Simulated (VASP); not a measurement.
Set up this calculation in VASP 6.6.1, as the native input.

| Quantity | Value |
| --- | --- |
| Task | single point |
| Functional | r2SCAN |
| Potentials or basis | VASP PAW PBE potentials, release 64 (Cd, Se) |
| Cutoff | 550 eV |
| k mesh | 6 × 6 × 6 |
| Occupations | gaussian, width 0.1 eV |
| Spin | no spin polarisation |
| Dipole correction | no |
| Further INCAR settings | ALGO = Normal; EDIFF = 1e-06; NBANDS = 16 |

Crystal: CdSe.

```
Cd Se
1.0
     0.00000    3.07027    3.07027
     3.07027    0.00000    3.07027
     3.07027    3.07027    0.00000
Cd Se
1 1
Direct
  0.00000 0.00000 0.00000
  0.25000 0.25000 0.25000
```

One way to write it, as run:

POSCAR

```
CdSe
1.0
    0.0000000000      3.0702712000      3.0702712000
    3.0702712000      0.0000000000      3.0702712000
    3.0702712000      3.0702712000      0.0000000000
Cd Se
1 1
Direct
    0.0000000000      0.0000000000      0.0000000000
    0.2500000000      0.2500000000      0.2500000000
```

INCAR.step1

```
PREC = Accurate
ENCUT = 550
ISMEAR = 0
SIGMA = 0.1
LREAL = F
LASPH = T
NELM = 120
NBANDS = 16
GGA = PE
ALGO = Normal
EDIFF = 1E-5
LWAVE = T
LCHARG = F
GGA_COMPAT = F
```

INCAR.step2

```
PREC = Accurate
ENCUT = 550
EDIFF = 1E-6
ISMEAR = 0
SIGMA = 0.1
LREAL = F
LASPH = T
NELM = 120
ALGO = Normal
ISIF = 2
LWAVE = F
LCHARG = F
METAGGA = R2SCAN
LMIXTAU = T
NBANDS = 16
ISTART = 1
GGA_COMPAT = F
```

KPOINTS

```
Automatic mesh
0
Gamma
  6 6 6
```

Potentials or basis: VASP PAW PBE potentials, release 64 (Cd, Se).

Command:

```sh
$ cat potpaw_PBE.64/Cd/POTCAR potpaw_PBE.64/Se/POTCAR > POTCAR
$ cp INCAR.step1 INCAR
$ mpirun -np 1 vasp_std > vasp.out
$ cp INCAR.step2 INCAR
$ mpirun -np 1 vasp_std > vasp.out
```

Results of the run:

```
Pressure               : 0.1 GPa
Band gap on the k mesh : 1.02 eV
```

Caveat: the PAW data sets were made with another functional, which shifts forces and pressure a little.

It took 120 s on 1 thread of Intel Xeon 8481C (shared host), peak memory 0.21 GiB.
